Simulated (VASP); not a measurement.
# Zr12H (a cell with a defect) in VASP: notebook, part 2 of 2

VASP 6.6.1. The steps go on from the part before.

### 4 Single point, PBEsol

File INCAR:

```
SYSTEM = Zr12H
PREC     = Accurate       ! precision mode
ENCUT    = 520            ! plane-wave cutoff, eV
EDIFF    = 1E-7           ! SCF threshold, eV
ISMEAR   = 0              ! smearing method
SIGMA    = 0.05           ! smearing width, eV
LREAL    = .False.        ! projectors in reciprocal space
LASPH    = .True.         ! aspherical terms in the spheres
NELM     = 60             ! most SCF steps
ALGO     = Normal         ! electronic algorithm
ISIF     = 2              ! what is computed and relaxed
LWAVE    = .False.        ! write WAVECAR
LCHARG   = .True.         ! write CHGCAR
GGA      = PS             ! functional
LELF     = .True.         ! ELF
LVHAR    = .True.       
NBANDS   = 84             ! bands
```

File KPOINTS:

```
regular mesh
0
Gamma
  3 2 3
  0 0 0
```

File POSCAR:

```
Zr12H
1.0
    6.4600000000      0.0000000000      0.0000000000
   -4.8450000000      8.3917860000      0.0000000000
    0.0000000000      0.0000000000      5.1453900000
Zr H
12 1
Direct
    0.0021307249      0.0015937013     -0.0046843874
    0.1622800194      0.2178098917      0.4934582218
    0.0028171718      0.3308998823     -0.0056771207
    0.1780149596      0.5580368708      0.5061618264
    0.0047182315      0.6733200775     -0.0060215066
    0.1668326549      0.8904594326      0.4989238911
    0.4988593767     -0.0025757330      0.0050606465
    0.6600871574      0.2101164162      0.5051072902
    0.4965546878      0.3298289542     -0.0074639629
    0.6564530562      0.5578406075      0.5036922371
    0.5023311198      0.6708817408      0.0064873605
    0.6661375315      0.8862867809      0.5072334653
    0.8359524764      0.4467969035      0.1263321148
```

Potentials or basis: VASP PAW PBE potentials, release 64 (Zr_sv, H).

On the command line:

```sh
$ cat potpaw_PBE.64/Zr_sv/POTCAR potpaw_PBE.64/H/POTCAR > POTCAR
$ mpirun -np 1 vasp_std > vasp.out
```

OUTCAR:

```text
SYSTEM = Zr12H
   PREC = Accurate
   ENCUT = 520
   EDIFF = 1E-7
   ISMEAR = 0
   LREAL = .False.
   LASPH = .True.
   NELM = 60
   ISIF = 2
   GGA = PS

 ion  position               nearest neighbor table
   1  0.002  0.002  0.995-  12 3.14   2 3.14   2 3.16   6 3.16   6 3.19   9 3.19   3 3.19   5 3.19
                            11 3.22   7 3.23   7 3.23  12 3.24
   2  0.162  0.218  0.493-   1 3.14   1 3.16   3 3.16   3 3.17   9 3.18   9 3.18   6 3.19   8 3.21
                            12 3.21  10 3.25   4 3.25   8 3.25
   3  0.003  0.331  0.994-  13 2.02   4 3.15   2 3.16   8 3.16   2 3.17   1 3.19   9 3.19   7 3.24
                             4 3.25   8 3.25  11 3.26   9 3.27   5 3.31
   4  0.178  0.558  0.506-  10 3.09  11 3.15  11 3.15   3 3.15  12 3.17   5 3.17   2 3.25   3 3.25
                             6 3.26   5 3.27   8 3.36  10 3.37
   5  0.005  0.673  0.994-  13 2.02   6 3.13   7 3.17   4 3.17   6 3.17  10 3.19   1 3.19  11 3.23
                            11 3.23  10 3.27   4 3.27   9 3.31   3 3.31
   6  0.167  0.890  0.499-   5 3.13   8 3.14   7 3.15   1 3.16   5 3.17   1 3.19   2 3.19   7 3.20
                            12 3.21  12 3.25   4 3.26  10 3.26
   7  0.499  0.997  0.005-   8 3.13   8 3.13   6 3.15   5 3.17  12 3.17  11 3.18  12 3.19   6 3.20
[... 1105 lines left out ...]
  Direction    XX          YY          ZZ          XY          YZ          ZX
  --------------------------------------------------------------------------------------
  -------------------------------------------------------------------------------------
  Total       -3.4711065     -2.5725493     -2.9872186      0.0482395      0.2540586      0.0166339
  in kB      -19.9376195    -14.7764146    -17.1582254      0.2770819      1.4592822      0.0955429
  external PRESSURE =     -17.2907532 kB  Pullay stress =       0.0000000 kB

 VOLUME and BASIS-vectors are now :
 -----------------------------------------------------------------------------
  energy-cutoff  :      520.00
  volume of cell :      278.94
      direct lattice vectors                 reciprocal lattice vectors
     6.460000000  0.000000000  0.000000000     0.154798762  0.089373108  0.000000000
    -4.845000000  8.391786000  0.000000000     0.000000000  0.119164145  0.000000000
     0.000000000  0.000000000  5.145390000     0.000000000  0.000000000  0.194348728

 POSITION                                       TOTAL-FORCE (eV/Angst)
 -----------------------------------------------------------------------------------
      0.00604      0.01337      5.12129        -0.001564      0.011449     -0.062961
     -0.00696      1.82781      2.53903         0.011588     -0.001459     -0.077514
     -1.58501      2.77684      5.11618        -0.016504     -0.014424     -0.058807
     -1.55371      4.68293      2.60440        -0.001647      0.001593     -0.004805
     -3.23176      5.65036      5.11441        -0.009779     -0.003285     -0.071813
     -3.23654      7.47255      2.56716         0.006420     -0.002321     -0.054410
     -1.60989      8.37017      0.02604        -0.007420      0.001442     -0.020876
      3.24615      1.76325      2.59897        -0.003572     -0.005801     -0.016192
      1.60972      2.76785      5.10698        -0.011448      0.011993     -0.085451
      1.53795      4.68128      2.59169         0.024927     -0.005735     -0.027865
     -0.00536      5.62990      0.03338         0.016272      0.011101     -0.005715
      0.00919      7.43753      2.60991        -0.007758     -0.011448     -0.003679
      3.23552      3.74942      0.65003         0.000485      0.006895      0.490088
 -----------------------------------------------------------------------------------
    total drift:                               -0.000057      0.000047      0.000070

  FREE ENERGIE OF THE ION-ELECTRON SYSTEM (eV)
  ---------------------------------------------------
  free  energy   TOTEN  =      -112.1759645899 eV

  energy  without entropy=     -112.1442727569  energy(sigma->0) =     -112.16011867
```

stdout:

```text
POSCAR found type information on POSCAR ZrH
 POSCAR found :  2 types and      13 ions
 scaLAPACK will be used
 -----------------------------------------------------------------------------
|                                                                             |
|                                                                             |
[... 21 lines left out ...]
|     Results are often still useful ...                                      |
|                                                                             |
 -----------------------------------------------------------------------------

 POSCAR, INCAR and KPOINTS ok, starting setup
 FFT: planning ... GRIDC
 FFT: planning ... GRID_SOFT
 FFT: planning ... GRID
 WAVECAR not read
 entering main loop
```

Wall time 6.2 min (1 thread of Intel Xeon 8481C, shared host); peak memory 0.44 GiB.

What came out:

* Free energy: -112.1760 eV
* Pressure: -1.7 GPa
* Largest force: 0.490 eV/Å
* Band gap on the k mesh: zero (an odd number of electrons rules out a gap without spin polarisation)

Forces on the atoms (eV/Å):
```
Zr  -0.002  0.011 -0.063
Zr   0.012 -0.001 -0.078
Zr  -0.017 -0.014 -0.059
Zr  -0.002  0.002 -0.005
Zr  -0.010 -0.003 -0.072
Zr   0.006 -0.002 -0.054
Zr  -0.007  0.001 -0.021
Zr  -0.004 -0.006 -0.016
Zr  -0.011  0.012 -0.085
Zr   0.025 -0.006 -0.028
Zr   0.016  0.011 -0.006
Zr  -0.008 -0.011 -0.004
H    0.000  0.007  0.490
```

Stress tensor (GPa, compression positive):
```
-1.99  0.03  0.01
 0.03 -1.48  0.15
 0.01  0.15 -1.72
```

Caveat: the k points lie up to 0.41 Å⁻¹ apart, too coarse for converged energies and pressures of a metal; the PAW data sets were made with another functional, which shifts forces and pressure a little.

### 5 Summary

| cell | gap on the mesh (eV) | pressure (GPa) | largest force (eV/Å) |
| --- | --- | --- | --- |
| as given, atomic positions A | none | -2.1 | 0.53 |
| as given, atomic positions B | none | -1.3 | 0.37 |
| as given, atomic positions C | none | -1.7 | 0.49 |

Alike in all rows: task single point; level PBEsol; potentials or basis VASP PAW PBE potentials, release 64 (Zr_sv, H); no spin polarisation; k mesh 3 × 2 × 3; cutoff (eV) 520; smearing gaussian 0.05 eV.

Caveats: all runs use coarse meshes; the PAW data sets were made with another functional, which shifts forces and pressure a little.

Absolute energies hang on the potentials; compare differences alone.
